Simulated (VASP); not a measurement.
Input of a VASP 6.6.1 run:

INCAR

```
SYSTEM = MgCdO
PREC = Accurate
ENCUT = 600
EDIFF = 1E-6
ISMEAR = 0
SIGMA = 0.1
LREAL = .False.
LASPH = .True.
NELM = 100
ALGO = Normal
ISIF = 3
LWAVE = .False.
LCHARG = .False.
GGA = PE
IBRION = 2
NSW = 100
EDIFFG = -0.01
LUSENCCL = .False.
```

KPOINTS

```
regular mesh
0
Gamma
  14 14 10
  0 0 0
```

The input POSCAR:

```
MgCdO
1.0
    3.1690169865      0.0000000000      0.0000000000
    0.0000000000      3.4077686340      0.0000000000
    0.0000000000      0.0000000000      4.8459043995
Mg Cd O
1 1 1
Direct
    0.0000000000      0.5000000000      0.4069238509
    0.5000000000      0.0000000000      0.9597992977
    0.5000000000      0.5000000000      0.6332768514
```

Potentials or basis: VASP PAW PBE potentials, release 64 (Mg, Cd, O).

The run is started by

```bash
$ cat potpaw_PBE.64/Mg/POTCAR potpaw_PBE.64/Cd/POTCAR potpaw_PBE.64/O/POTCAR > POTCAR
$ mpirun -np 1 vasp_std > vasp.out
```

Question: What does it give for the band gap on the k mesh?

Answer: Zero (band 10 reaches 3.58 eV, above the bottom of band 11 at 1.70 eV).

Question: Estimate the space group after relaxing (to 0.05 Å).

Answer: Pmm2 (No. 25).

Question: Estimate the relaxed volume.

Answer: 17.43 Å³/atom.

Question: Estimate the relaxed cell.

Answer: a = 3.171 Å, b = 3.407 Å, c = 4.839 Å, α = 90.00°, β = 90.00°, γ = 90.00°.

Final structure:
```cif
data_structure
_symmetry_space_group_name_H-M 'P 1'
_symmetry_Int_Tables_number 1
_cell_length_a 3.1706
_cell_length_b 3.4072
_cell_length_c 4.8394
_cell_angle_alpha 90.000
_cell_angle_beta 90.000
_cell_angle_gamma 90.000
_cell_volume 52.28
loop_
_atom_site_label
_atom_site_type_symbol
_atom_site_fract_x
_atom_site_fract_y
_atom_site_fract_z
_atom_site_occupancy
Mg1 Mg 0.00000 0.50000 0.40714 1
Cd1 Cd 0.50000 0.00000 0.96041 1
O1 O 0.50000 0.50000 0.63246 1
```

Time and hardware: the PBE cell relaxation behind this (3 atoms in its input) took 19 min on one NVIDIA H100 GPU, with one MPI rank of AMD EPYC 7R13 (Zen 3). The host and GPU were shared with other jobs.
